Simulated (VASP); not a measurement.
# SmInO (Pmmm) in VASP: single point with PBE

Aim: the single point of SmInO with PBE.

Program: VASP 6.6.1. These are calculated values, not measurements. Logs are shortened: lines on timing, memory, paths and dates and some standing lists are left out, and cuts for length are marked.

### 1 The cell of the first run

The structure is orthorhombic, space group Pmmm (No. 47). The conventional cell has a = 3.601 Å, b = 4.227 Å, c = 5.325 Å, α = 90.00°, β = 90.00°, γ = 90.00°. Within 4.3 Å of Sm (site symmetry mmm) lie 4 In at 3.21 Å and 4 Sm at 3.60 to 4.23 Å and 8 O at 3.85 Å. In (site symmetry mmm) has 2 O at 2.11 Å within 2.8 Å. O (site symmetry mmm) has 2 In at 2.11 Å within 2.8 Å.

The cell was generated, and may not be a known phase.

### 2 Single point, PBE

Contents of INCAR:

```
SYSTEM = SmInO
ALGO = All ; EDIFF = 1E-6
ENCUT = 800 ; GGA = PE
GGA_COMPAT = .FALSE. ; ISEARCH = 1
ISIF = 2 ; ISMEAR = 0
KPAR = 4 ; LASPH = .TRUE.
LCHARG = .FALSE. ; LMAXMIX = 6
LREAL = .FALSE. ; LWAVE = .FALSE.
NBANDS = 24 ; NELM = 300
PREC = Accurate ; SIGMA = 0.1
```

Contents of KPOINTS:

```
k-points
0
G
  6 4 4
  0 0 0
```

Contents of POSCAR:

```
SmInO
1.0
    3.6008548544      0.0000000000      0.0000000000
    0.0000000000      4.2270365019      0.0000000000
    0.0000000000      0.0000000000      5.3250379118
Sm In O
1 1 1
Direct
    0.0000000000      0.0000000000      0.0000000000
    0.5000000000      0.0000000000      0.5000000000
    0.5000000000      0.5000000000      0.5000000000
```

Potentials or basis: VASP PAW PBE potentials, release 64 (Sm, In_d, O).

Run with:

```
cat potpaw_PBE.64/Sm/POTCAR potpaw_PBE.64/In_d/POTCAR potpaw_PBE.64/O/POTCAR > POTCAR
mpirun -np 4 vasp_std > vasp.out
```

OUTCAR:

```text
SYSTEM = SmInO
   EDIFF = 1E-6
   ENCUT = 800
   GGA = PE
   ISIF = 2
   ISMEAR = 0
   LASPH = .TRUE.
   LREAL = .FALSE.
   NELM = 300
   PREC = Accurate

 ion  position               nearest neighbor table
   1  0.000  0.000  0.000-   2 3.21   2 3.21   2 3.21   2 3.21
   2  0.500  0.000  0.500-   3 2.11   3 2.11   1 3.21   1 3.21   1 3.21   1 3.21
   3  0.500  0.500  0.500-   2 2.11   2 2.11

  LATTYP: Found a simple orthorhombic cell.
 ALAT       =     3.6008548544
 B/A-ratio  =     1.1738980528
 C/A-ratio  =     1.4788260363

  Lattice vectors:

 A1 = (   3.6008548544,   0.0000000000,   0.0000000000)
 A2 = (   0.0000000000,   4.2270365019,   0.0000000000)
 A3 = (   0.0000000000,   0.0000000000,   5.3250379118)

Analysis of symmetry for initial positions (statically):
=====================================================================
 Subroutine PRICEL returns:
 Original cell was already a primitive cell.

 Routine SETGRP: Setting up the symmetry group for a
 simple orthorhombic supercell.

 Subroutine GETGRP returns: Found  8 space group operations
 (whereof  8 operations were pure point group operations)
 out of a pool of  8 trial point group operations.

The static configuration has the point symmetry D_2h.

Analysis of symmetry for dynamics (positions and initial velocities):
=====================================================================
 Subroutine PRICEL returns:
 Original cell was already a primitive cell.

 Routine SETGRP: Setting up the symmetry group for a
 simple orthorhombic supercell.

 Subroutine GETGRP returns: Found  8 space group operations
 (whereof  8 operations were pure point group operations)
 out of a pool of  8 trial point group operations.

The dynamic configuration has the point symmetry D_2h.

 Subroutine INISYM returns: Found  8 space group operations
 (whereof  8 operations are pure point group operations),
 and found     1 'primitive' translations

----------------------------------------------------------------------------------------

                                     Primitive cell

  volume of cell :      81.0521

  direct lattice vectors                    reciprocal lattice vectors
     3.600854854  0.000000000  0.000000000     0.277711832  0.000000000  0.000000000
[... 78 lines left out ...]
 SYSTEM =  SmInO
   PREC   = accura    normal or accurate (medium, high low for compatibility)
   ISTART =      0    job   : 0-new  1-cont  2-samecut
   ICHARG =      2    charge: 1-file 2-atom 10-const
   ISPIN  =      1    spin polarized calculation?
   LNONCOLLINEAR =      F non collinear calculations
   LSORBIT =      F    spin-orbit coupling
   LASPH  =      T    aspherical Exc in radial PAW
   ENCUT  =  800.0 eV  58.80 Ry    7.67 a.u.   8.30  9.75 12.28*2*pi/ulx,y,z
   NELM   =    300;   NELMIN=  2; NELMDL= -5     # of ELM steps
   EDIFF  = 0.1E-05   stopping-criterion for ELM
   LREAL  =      F    real-space projection
   EDIFFG = 0.1E-04   stopping-criterion for IOM
   NSW    =      0    number of steps for IOM
   IBRION =     -1    ionic relax: 0-MD 1-quasi-New 2-CG
   NFREE  =      0    steps in history (QN), initial steepest desc. (CG)
   ISIF   =      2    stress and relaxation
   ISYM   =      2    0-nonsym 1-usesym 2-fastsym
   POTIM  = 0.5000    time-step for ionic-motion
   TEBEG  =    0.0;   TEEND  =   0.0 temperature during run
   PSTRESS=    0.0 pullay stress
   NELECT =      35.0000    total number of electrons
   NUPDOWN=      -1.0000    fix difference up-down
   EMIN   =  10.00;   EMAX   =-10.00  energy-range for DOS
   EFERMI =   0.00;   METHOD = LEGACY
   ISMEAR =     0;   SIGMA  =   0.10  broadening in eV -4-tet -1-fermi 0-gaus
   EFERMI_NEDOS =   21; number of points for ismear=-14 and -15
   IALGO  =     58    algorithm
   IMIX   =      4    mixing-type and parameters
     AMIX     =   0.40;   BMIX     =  1.00
     AMIX_MAG =   1.60;   BMIX_MAG =  1.00
  volume/ion in A,a.u.               =      27.02       182.32
  Fermi-wavevector in a.u.,A,eV,Ry     =   1.237398  2.338343 20.832612  1.531154
  Thomas-Fermi vector in A             =   2.371967
   LORBIT       =      0    0 simple, 1 ext, 2 COOP (PROOUT), +10 PAW based schemes
   GGA     = PE    functional components
   LHFCALC =     F    Hartree Fock is set to
   AEXX    =    0.0000 exact exchange contribution
   IVDW    =     0    specifies the selected vdW correction
   LEPSILON=     F    determine dielectric tensor
   LRPA    =     F    only Hartree local field effects (RPA)
 non-spin polarized calculation
 Gauss-broadening in eV      SIGMA  =   0.10
  energy-cutoff  :      800.00
  volume of cell :       81.05
 maximum number of plane-waves:      4191
 NGX is ok and might be reduce to    36
   NGX = 17   NGY = 19   NGZ = 25

 number of electron      35.0000001 magnetization

 Free energy of the ion-electron system (eV)
  ---------------------------------------------------
  ext. energy  EPLUGINS =         0.00000000
  ---------------------------------------------------
  free energy    TOTEN  =       -12.40863069 eV

  energy without entropy =      -12.26664779  energy(sigma->0) =      -12.33763924

 E-fermi :   3.5624     XC(G=0):  -9.0775

 val. band max:        3.5621875472   @ k =   0.3333   0.2500   0.0000
 cond. band min:       3.5658799879   @ k =   0.3333   0.2500   0.5000
 fundamental gap:      0.0036924407
 Fermi energy:         3.5624421173

 k-point     1 :       0.0000    0.0000    0.0000
  band No.  band energies     occupation
      1     -36.4024      2.00000
      2     -16.2524      2.00000
      3     -16.2269      2.00000
      4     -15.8795      2.00000
      5     -14.5128      2.00000
      6     -10.6323      2.00000
[... 637 lines left out ...]
     23       3.8554      0.00003
     24       5.5121      0.00000

 [... further k-points ...]
[... 5 lines left out ...]
  --------------------------------------------------------------------------------------
  -------------------------------------------------------------------------------------
  Total       -0.0225648      1.7542470      0.1018820      0.0000000      0.0000000      0.0000000
  in kB       -0.4460444     34.6766400      2.0139277      0.0000000      0.0000000      0.0000000
  external PRESSURE =      12.0815078 kB  Pullay stress =       0.0000000 kB

 VOLUME and BASIS-vectors are now :
 -----------------------------------------------------------------------------
  energy-cutoff  :      800.00
  volume of cell :       81.05
      direct lattice vectors                 reciprocal lattice vectors
     3.600854854  0.000000000  0.000000000     0.277711832  0.000000000  0.000000000
     0.000000000  4.227036502  0.000000000     0.000000000  0.236572360  0.000000000
     0.000000000  0.000000000  5.325037912     0.000000000  0.000000000  0.187792090

 POSITION                                       TOTAL-FORCE (eV/Angst)
 -----------------------------------------------------------------------------------
      0.00000      0.00000      0.00000         0.000000      0.000000      0.000000
      1.80043      0.00000      2.66252         0.000000      0.000000      0.000000
      1.80043      2.11352      2.66252         0.000000      0.000000      0.000000
 -----------------------------------------------------------------------------------
    total drift:                                0.000000     -0.000000      0.000000

  FREE ENERGIE OF THE ION-ELECTRON SYSTEM (eV)
  ---------------------------------------------------
  free  energy   TOTEN  =       -12.4086306914 eV

  energy  without entropy=      -12.2666777277  energy(sigma->0) =      -12.33765421
```

stdout:

```text
POSCAR found type information on POSCAR SmInO
 POSCAR found :  3 types and       3 ions
 scaLAPACK will be used
 LDA part: xc-table for (Slater+PW92), standard interpolation
 POSCAR, INCAR and KPOINTS ok, starting setup
[... 98 lines left out ...]
 gam= 0.790 trial= 0.205  step=  0.6630 mean=  0.2052
 gam= 0.557 g(H,U,f)=  0.856E-03 0.423E-03 0.449E-03 ort(H,U,f) =-0.196E-03-0.961E-04 0.317E-03
 gam= 0.557 trial= 0.251  step=  0.2135 mean=  0.2510
 gam= 0.884 g(H,U,f)=  0.436E-03 0.937E-03 0.155E-03 ort(H,U,f) = 0.356E-03-0.276E-03-0.754E-04
 gam= 0.884 trial= 0.247  step=  0.3422 mean=  0.2472
 gam= 1.218 g(H,U,f)=  0.580E-03 0.980E-03 0.299E-03 ort(H,U,f) =-0.638E-04-0.207E-03 0.256E-03
 gam= 1.218 trial= 0.257  step=  0.1136 mean=  0.2567
 gam= 0.670 g(H,U,f)=  0.695E-03 0.314E-03 0.238E-03 ort(H,U,f) =-0.196E-03-0.235E-03 0.442E-0
```

It took 5.7 min on 4 MPI ranks of Intel Xeon Platinum 8259CL at 2.50GHz (Skylake/Cascade Lake), shared host; peak memory 0.48 GiB.

Results:

| Item | Value |
| --- | --- |
| Free energy | -12.4086 eV |
| Pressure | 1.2 GPa |
| Band gap on the k mesh | zero (an odd number of electrons rules out a gap without spin polarisation) |

Caveat: the k points lie up to 0.37 Å⁻¹ apart, too coarse for converged energies and pressures of a metal; spin-orbit coupling is left out, which moves the levels of the heavy elements; the run has no spin polarisation; semilocal functionals describe open f shells poorly, which spoils levels, moments and volumes.
